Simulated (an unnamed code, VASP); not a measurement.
# Cr: VASP beside the unnamed code

The input INCAR:

```
SYSTEM = Cr
  PREC = Accurate
  ENCUT = 520
  EDIFF = 1E-7
  ISMEAR = 1
  SIGMA = 0.01
  LREAL = .False.
  LASPH = .True.
  NELM = 60
  ALGO = Normal
  ISIF = 2
  LWAVE = .False.
  LCHARG = .False.
  GGA = CA
  NBANDS = 12
```

KPOINTS

```
regular mesh
0
Gamma
  16 16 16
  0 0 0
```

Contents of POSCAR:

```
Cr
1.0
   -1.3942485114      1.3942485114      1.3942485114
    1.3942485114     -1.3942485114      1.3942485114
    1.3942485114      1.3942485114     -1.3942485114
Cr
1
Direct
    0.0000000000      0.0000000000      0.0000000000
```

Input for the unnamed code:

```yaml
crystal:
  lattice:
    - [-1.3942485114, 1.3942485114, 1.3942485114]
    - [1.3942485114, -1.3942485114, 1.3942485114]
    - [1.3942485114, 1.3942485114, -1.3942485114]
  atoms:
    - { symbol: Cr, position: [0.0, 0.0, 0.0] }
hamiltonian:
  xc: lda
  pseudopotentials:
    kind: paw
    paw:
      Cr: "pseudopotentials/Cr.paw"
basis:
  ecutwfc: 420
  fft_grid_basis: typed
kpoints:
  mp_grid: { grid: [16, 16, 16], shift: [0, 0, 0] }
magnetization:
  spin_polarized: false
scf:
  occupations: { method: methfessel_paxton, width: 0.01 }
  lower_state_search: "off"
output:
  stress: true
```

Alike in both runs: task single point; functional LDA; k mesh 16 × 16 × 16; occupations methfessel-paxton of order 1, width 0.01 eV; no spin polarisation.

```csv
,VASP,unnamed code
version,VASP 6.6.1,unnamed code
potentials or method,"VASP PAW LDA potentials, release 64 (Cr_pv), cutoff 520 eV","plane waves (420 eV) with PAW, scalar-relativistic"
valence electrons in the cell,12,14
```

The unnamed code gave:

```
pressure (GPa) : 0.0
```

Question: What did VASP give for the same quantities?

Answer: Pressure (GPa): 0.1.

LDA's correlation is that of Perdew and Zunger in VASP and of Perdew and Wang (1992) in the unnamed code. VASP's potentials hold 12 valence electrons a cell and the unnamed code's 14, so a difference there can come from the potentials and not from the codes.

How long it took:

|  | VASP | unnamed code |
| --- | --- | --- |
| wall time | not given | 0.81 s |
| run on | 1 core | 2 threads |
| processor | Intel Xeon Platinum 8488C (Sapphire Rapids) | Arm Neoverse V1 |
| launch command | `mpirun -np 1 vasp_std > vasp.out` | `dft run input.yaml --threads 2 --pin off --max-ram 5120MiB --backend cpu --events-out ev --progress --plain --runs-dir out` |

Each run was timed once on a shared host, so it is rough. A run may also have computed things that aren't shown. The unnamed code was a development build. These times show the scale of the cost.
